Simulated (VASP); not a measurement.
# ZnCu2SnS4 (I-42m) in VASP: single point with PBEsol

Aim: the single point of ZnCu2SnS4 with PBEsol.

Program: VASP 6.6.1. These are calculated values, not measurements. Logs are shortened: lines on timing, memory, paths and dates and some standing lists are left out, and cuts for length are marked.

### Step 1. The cell of the first run

Symmetry: I-42m, No. 121, tetragonal system. The conventional cell has a = 5.397 Å, b = 5.397 Å, c = 10.791 Å, α = 90.00°, β = 90.00°, γ = 90.00°. Within 3.1 Å of Zn (site symmetry -42m) lie 4 S at 2.34 Å. Within 3.0 Å of Cu (site symmetry -4) lie 4 S at 2.29 Å. Within 3.2 Å of Sn (site symmetry -42m) lie 4 S at 2.44 Å. Within 3.0 Å of S (site symmetry m) lie 2 Cu at 2.29 Å and 1 Zn at 2.34 Å and 1 Sn at 2.44 Å.

### Step 2. Single point, PBEsol

Contents of INCAR:

```
ALGO     = Normal         # electronic algorithm
EDIFF    = 1E-6           # SCF threshold, eV
ENCUT    = 600            # plane-wave cutoff, eV
GGA      = PS             # functional
GGA_COMPAT= False        
ISIF     = 2              # what is computed and relaxed
ISMEAR   = 0              # smearing method
LASPH    = True           # aspherical terms in the spheres
LCHARG   = False          # write CHGCAR
LREAL    = False          # projectors in reciprocal space
LWAVE    = False          # write WAVECAR
NBANDS   = 46             # bands
NELM     = 120            # most SCF steps
PREC     = Accurate       # precision mode
SIGMA    = 0.01           # smearing width, eV
```

Contents of KPOINTS:

```
k-points
0
Gamma
  6 6 6
```

Contents of POSCAR:

```
ZnCu2SnS4
1.0
   -2.6984920000      2.6984920000      5.3955880000
    2.6984920000     -2.6984920000      5.3955880000
    2.6984920000      2.6984920000     -5.3955880000
Zn Cu Sn S
1 2 1 4
Direct
    0.0000000000      0.0000000000      0.0000000000
    0.2500000000      0.7500000000      0.5000000000
    0.7500000000      0.2500000000      0.5000000000
    0.5000000000      0.5000000000      0.0000000000
    0.8912230000      0.3752970000      0.0000000000
    0.3752970000      0.8912230000      0.0000000000
    0.6247030000      0.6247030000      0.5159260000
    0.1087770000      0.1087770000      0.4840740000
```

Potentials or basis: VASP PAW PBE potentials, release 64 (Zn, Cu, Sn_d, S).

Command:

```sh
cat potpaw_PBE.64/Zn/POTCAR potpaw_PBE.64/Cu/POTCAR potpaw_PBE.64/Sn_d/POTCAR potpaw_PBE.64/S/POTCAR > POTCAR
mpirun -np 1 vasp_std > vasp.out
```

OUTCAR:

```text
EDIFF = 1E-6
   ENCUT = 600
   GGA = PS
   ISIF = 2
   ISMEAR = 0
   LASPH = True
   LREAL = False
   NELM = 120
   PREC = Accurate

 ion  position               nearest neighbor table
   1  0.000  0.000  0.000-   8 2.34   6 2.34   5 2.34   7 2.34
   2  0.250  0.750  0.500-   7 2.29   6 2.29   5 2.29   8 2.29
   3  0.750  0.250  0.500-   7 2.29   5 2.29   6 2.29   8 2.29
   4  0.500  0.500  0.000-   8 2.44   6 2.44   5 2.44   7 2.44
   5  0.891  0.375  0.000-   2 2.29   3 2.29   1 2.34   4 2.44
   6  0.375  0.891  0.000-   3 2.29   2 2.29   1 2.34   4 2.44
   7  0.625  0.625  0.516-   2 2.29   3 2.29   1 2.34   4 2.44
   8  0.109  0.109  0.484-   2 2.29   3 2.29   1 2.34   4 2.44

  LATTYP: Found a body centered tetragonal cell.
 ALAT       =     5.3969840000
 C/A-ratio  =     1.9994826740

  Lattice vectors:

 A1 = (  -2.6984920000,   2.6984920000,   5.3955880000)
 A2 = (   2.6984920000,  -2.6984920000,   5.3955880000)
 A3 = (   2.6984920000,   2.6984920000,  -5.3955880000)

Analysis of symmetry for initial positions (statically):
=====================================================================
 Subroutine PRICEL returns:
 Original cell was already a primitive cell.

 Routine SETGRP: Setting up the symmetry group for a
 body centered tetragonal supercell.

 Subroutine GETGRP returns: Found  8 space group operations
 (whereof  8 operations were pure point group operations)
 out of a pool of 16 trial point group operations.

The static configuration has the point symmetry D_2d.

Analysis of symmetry for dynamics (positions and initial velocities):
=====================================================================
 Subroutine PRICEL returns:
 Original cell was already a primitive cell.

 Routine SETGRP: Setting up the symmetry group for a
 body centered tetragonal supercell.

 Subroutine GETGRP returns: Found  8 space group operations
 (whereof  8 operations were pure point group operations)
 out of a pool of 16 trial point group operations.

The dynamic configuration has the point symmetry D_2d.

 Subroutine INISYM returns: Found  8 space group operations
 (whereof  8 operations are pure point group operations),
 and found     1 'primitive' translations

----------------------------------------------------------------------------------------

                                     Primitive cell

  volume of cell :     157.1596

  direct lattice vectors                    reciprocal lattice vectors
    -2.698492000  2.698492000  5.395588000     0.000000000  0.185288672  0.092668306
     2.698492000 -2.698492000  5.395588000     0.185288672  0.000000000  0.092668306
     2.698492000  2.698492000 -5.395588000     0.185288672  0.185288672  0.000000000

  length of vectors
     6.608788695  6.608788695  6.608788695     0.207169754  0.207169754  0.262037753

  position of ions in fractional coordinates (direct lattice)
     0.000000000  0.000000000  0.000000000
     0.250000000  0.750000000  0.500000000
     0.750000000  0.250000000  0.500000000
     0.500000000  0.500000000  0.000000000
     0.891223000  0.375297000  0.000000000
     0.375297000  0.891223000  0.000000000
     0.624703000  0.624703000  0.515926000
     0.108777000  0.108777000  0.484074000

  ion indices of the primitive-cell ions
   primitive index   ion index
                 1           1
                 2           2
                 3           3
                 4           4
                 5           5
                 6           6
                 7           7
                 8           8

----------------------------------------------------------------------------------------

 KPOINTS: k-points

Automatic generation of k-mesh.
 Grid dimensions read from file:
 generate k-points for:    6    6    6

 Generating k-lattice:

  Cartesian coordinates                     Fractional coordinates (reciprocal lattice)
     0.000000000  0.030881445  0.015444718     0.166666667 -0.000000000  0.000000000
     0.030881445  0.000000000  0.015444718    -0.000000000  0.166666667  0.000000000
     0.030881445  0.030881445  0.000000000     0.000000000  0.000000000  0.166666667

  Length of vectors
     0.034528292  0.034528292  0.043672959

  Shift w.r.t. Gamma in fractional coordinates (k-lattice)
     0.000000000  0.000000000  0.000000000

 Subroutine IBZKPT returns following result:
 ===========================================

 Found     30 irreducible k-points:

 Following reciprocal coordinates:
            Coordinates               Weight
  0.000000  0.000000  0.000000      1.000000
  0.166667  0.000000  0.000000      8.000000
  0.333333  0.000000  0.000000      8.000000
  0.500000  0.000000 -0.000000      4.000000
  0.166667  0.166667  0.000000      8.000000
  0.333333  0.166667 -0.000000     16.000000
[... 16 lines left out ...]
 -0.333333 -0.333333  0.166667      8.000000
 -0.166667 -0.333333  0.166667      8.000000
 [... further k-points ...]
   k-points           NKPTS =     30   k-points in BZ     NKDIM =     30   number of bands    NBANDS=     46
   number of dos      NEDOS =    301   number of ions     NIONS =      8
   total plane-waves  NPLWV = 157464
   dimension x,y,z NGX =    54 NGY =   54 NGZ =   54
   dimension x,y,z NGXF=   108 NGYF=  108 NGZF=  108
   ions per type =               1   2   1   4
   NGX,Y,Z   is equivalent  to a cutoff of  13.58, 13.58, 13.58 a.u.
   NGXF,Y,Z  is equivalent  to a cutoff of  27.17, 27.17, 27.17 a.u.
 SYSTEM =  unknown system
   PREC   = accura    normal or accurate (medium, high low for compatibility)
   ISTART =      0    job   : 0-new  1-cont  2-samecut
   ICHARG =      2    charge: 1-file 2-atom 10-const
   ISPIN  =      1    spin polarized calculation?
   LNONCOLLINEAR =      F non collinear calculations
   LSORBIT =      F    spin-orbit coupling
   LASPH  =      T    aspherical Exc in radial PAW
   ENCUT  =  600.0 eV  44.10 Ry    6.64 a.u.  13.20 13.20 13.20*2*pi/ulx,y,z
   NELM   =    120;   NELMIN=  2; NELMDL= -5     # of ELM steps
   EDIFF  = 0.1E-05   stopping-criterion for ELM
   LREAL  =      F    real-space projection
   EDIFFG = 0.1E-04   stopping-criterion for IOM
   NSW    =      0    number of steps for IOM
   IBRION =     -1    ionic relax: 0-MD 1-quasi-New 2-CG
   NFREE  =      0    steps in history (QN), initial steepest desc. (CG)
   ISIF   =      2    stress and relaxation
   ISYM   =      2    0-nonsym 1-usesym 2-fastsym
   POTIM  = 0.5000    time-step for ionic-motion
   TEBEG  =    0.0;   TEEND  =   0.0 temperature during run
   PSTRESS=    0.0 pullay stress
   NELECT =      72.0000    total number of electrons
   NUPDOWN=      -1.0000    fix difference up-down
   EMIN   =  10.00;   EMAX   =-10.00  energy-range for DOS
   EFERMI =   0.00;   METHOD = LEGACY
   ISMEAR =     0;   SIGMA  =   0.01  broadening in eV -4-tet -1-fermi 0-gaus
   EFERMI_NEDOS =   21; number of points for ismear=-14 and -15
   IALGO  =     38    algorithm
   IMIX   =      4    mixing-type and parameters
     AMIX     =   0.40;   BMIX     =  1.00
     AMIX_MAG =   1.60;   BMIX_MAG =  1.00
  volume/ion in A,a.u.               =      19.64       132.57
  Fermi-wavevector in a.u.,A,eV,Ry     =   1.262037  2.384904 21.670497  1.592737
  Thomas-Fermi vector in A             =   2.395465
   LORBIT       =      0    0 simple, 1 ext, 2 COOP (PROOUT), +10 PAW based schemes
   GGA     = PS    functional components
   LHFCALC =     F    Hartree Fock is set to
   AEXX    =    0.0000 exact exchange contribution
   IVDW    =     0    specifies the selected vdW correction
   LEPSILON=     F    determine dielectric tensor
   LRPA    =     F    only Hartree local field effects (RPA)
 non-spin polarized calculation
 Gauss-broadening in eV      SIGMA  =   0.01
  energy-cutoff  :      600.00
  volume of cell :      157.16
 maximum number of plane-waves:      5293
 NGX is ok and might be reduce to    54

 number of electron      72.0000008 magnetization

 Free energy of the ion-electron system (eV)
  ---------------------------------------------------
  ext. energy  EPLUGINS =         0.00000000
  ---------------------------------------------------
  free energy    TOTEN  =       -35.79544731 eV

  energy without entropy =      -35.79544422  energy(sigma->0) =      -35.79544577

 E-fermi :   5.0411     XC(G=0): -10.0958

 val. band max:        5.0224421100   @ k =   0.0000   0.0000   0.0000
 cond. band min:       5.0580485571   @ k =   0.0000   0.0000   0.0000
 fundamental gap:      0.0356064472
 Fermi energy:         5.0411083311

 k-point     1 :       0.0000    0.0000    0.0000
  band No.  band energies     occupation
      1     -17.2250      2.00000
      2     -17.2250      2.00000
      3     -17.2105      2.00000
      4     -17.1440      2.00000
      5     -17.1279      2.00000
      6      -9.6495      2.00000
[... 38 lines left out ...]
     45      10.0985      0.00000
     46      11.5565      0.00000

 k-point     2 :       0.1667    0.0000    0.0000
  band No.  band energies     occupation
      1     -17.2251      2.00000
      2     -17.2250      2.00000
      3     -17.2106      2.00000
      4     -17.1439      2.00000
      5     -17.1277      2.00000
      6      -9.5518      2.00000
[... 38 lines left out ...]
     45      10.3269      0.00000
     46      10.9529      0.00000

 k-point     3 :       0.3333    0.0000    0.0000
  band No.  band energies     occupation
      1     -17.2254      2.00000
      2     -17.2249      2.00000
      3     -17.2109      2.00000
      4     -17.1438      2.00000
      5     -17.1274      2.00000
      6      -9.2837      2.00000
[... 38 lines left out ...]
     45      10.9260      0.00000
     46      11.0188      0.00000

 k-point     4 :       0.5000    0.0000   -0.0000
  band No.  band energies     occupation
      1     -17.2255      2.00000
      2     -17.2249      2.00000
      3     -17.2110      2.00000
      4     -17.1437      2.00000
      5     -17.1272      2.00000
      6      -9.0181      2.00000
[... 920 lines left out ...]
     45      10.5047      0.00000
     46      10.8409      0.00000

 k-point    23 :      -0.3333   -0.3333    0.1667
  band No.  band energies     occupation
      1     -17.2250      2.00000
      2     -17.2249      2.00000
      3     -17.2108      2.00000
      4     -17.1438      2.00000
      5     -17.1276      2.00000
      6      -9.2225      2.00000
[... 38 lines left out ...]
     45      10.5901      0.00000
     46      10.6582      0.00000

 k-point    24 :      -0.1667   -0.3333    0.1667
  band No.  band energies     occupation
      1     -17.2250      2.00000
      2     -17.2248      2.00000
      3     -17.2106      2.00000
      4     -17.1439      2.00000
      5     -17.1277      2.00000
      6      -9.4038      2.00000
[... 38 lines left out ...]
     45      10.3350      0.00000
     46      10.5309      0.00000

 [... further k-points ...]
[... 5 lines left out ...]
  --------------------------------------------------------------------------------------
  -------------------------------------------------------------------------------------
  Total       -0.7009235     -0.7009235     -0.5087829      0.0000000     -0.0000000      0.0000000
  in kB       -7.1456239     -7.1456239     -5.1868300      0.0000000     -0.0000000      0.0000000
  external PRESSURE =      -6.4926926 kB  Pullay stress =       0.0000000 kB

 VOLUME and BASIS-vectors are now :
 -----------------------------------------------------------------------------
  energy-cutoff  :      600.00
  volume of cell :      157.16
      direct lattice vectors                 reciprocal lattice vectors
    -2.698492000  2.698492000  5.395588000     0.000000000  0.185288672  0.092668306
     2.698492000 -2.698492000  5.395588000     0.185288672  0.000000000  0.092668306
     2.698492000  2.698492000 -5.395588000     0.185288672  0.185288672  0.000000000

 POSITION                                       TOTAL-FORCE (eV/Angst)
 -----------------------------------------------------------------------------------
      0.00000      0.00000      0.00000         0.000000     -0.000000     -0.000000
      2.69849      0.00000      2.69779         0.000000     -0.000000     -0.000000
      0.00000      2.69849      2.69779         0.000000     -0.000000     -0.000000
      0.00000      0.00000      5.39559         0.000000     -0.000000     -0.000000
     -1.39222      1.39222      6.83362        -0.045604      0.045604      0.148673
      1.39222     -1.39222      6.83362         0.045604     -0.045604      0.148673
      1.39222      1.39222      3.95756         0.045604      0.045604     -0.148673
      1.30627      1.30627     -1.43803        -0.045604     -0.045604     -0.148673
 -----------------------------------------------------------------------------------
    total drift:                                0.000002      0.000002      0.000002

  FREE ENERGIE OF THE ION-ELECTRON SYSTEM (eV)
  ---------------------------------------------------
  free  energy   TOTEN  =       -35.7954473068 eV

  energy  without entropy=      -35.7954442232  energy(sigma->0) =      -35.79544577
```

Wall time 8.4 min (1 thread of Intel Xeon (Emerald Rapids), shared host); peak memory 0.58 GiB.

What came out:

```
Free energy            : -35.7954 eV
Pressure               : -0.6 GPa
Largest force          : 0.162 eV/Å
Band gap on the k mesh : 0.04 eV
```

Forces in eV/Å, atoms in the order of the input:
```
Zn   0.000  0.000  0.000
Cu   0.000  0.000  0.000
Cu   0.000  0.000  0.000
Sn   0.000  0.000  0.000
S   -0.046  0.046  0.149
S    0.046 -0.046  0.149
S    0.046  0.046 -0.149
S   -0.046 -0.046 -0.149
```

Caveat: semilocal functionals underestimate gaps, and a narrow one can read as zero; the PAW data sets were made with another functional, which shifts forces and pressure a little; spin-orbit coupling is left out, which moves the levels of the heavy elements. A k mesh can miss the band edges.
